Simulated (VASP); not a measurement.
A run of VASP 6.6.1:

Contents of INCAR:

```
ALGO = Normal ; EDIFF = 1E-7
ENCUT = 520 ; GGA = PS
ISIF = 2 ; ISMEAR = 0
LASPH = T ; LCHARG = F
LREAL = F ; LWAVE = F
NBANDS = 19 ; NELM = 100
PREC = Accurate ; SIGMA = 0.05
```

File KPOINTS:

```
k-points
0
Gamma
  8 8 8
```

Contents of POSCAR:

```
RaSi3
1.0
    4.5981188516      0.0000000000      0.0000000000
    0.0000000000      4.5981188516      0.0000000000
    0.0000000000      0.0000000000      4.5981188516
Ra Si
1 3
Direct
    0.0000000000      0.0000000000      0.0000000000
    0.0000000000      0.5000000000      0.5000000000
    0.5000000000      0.5000000000      0.0000000000
    0.5000000000      0.0000000000      0.5000000000
```

Potentials or basis: VASP PAW PBE potentials, release 64 (Ra_sv, Si).

Run with:

```console
$ cat potpaw_PBE.64/Ra_sv/POTCAR potpaw_PBE.64/Si/POTCAR > POTCAR
$ mpirun -np 1 vasp_std > vasp.out
```

Hardware: 1 thread of Intel(R) Xeon(R) Platinum 8559C (Emerald Rapids), with other jobs on the host.

Question: Estimate the wall time of this run.

Answer: It took 33 s on 1 thread of Intel(R) Xeon(R) Platinum 8559C (Emerald Rapids), with other jobs on the host, peak memory 0.25 GiB. Counts: scf iterations 15, k points 35.
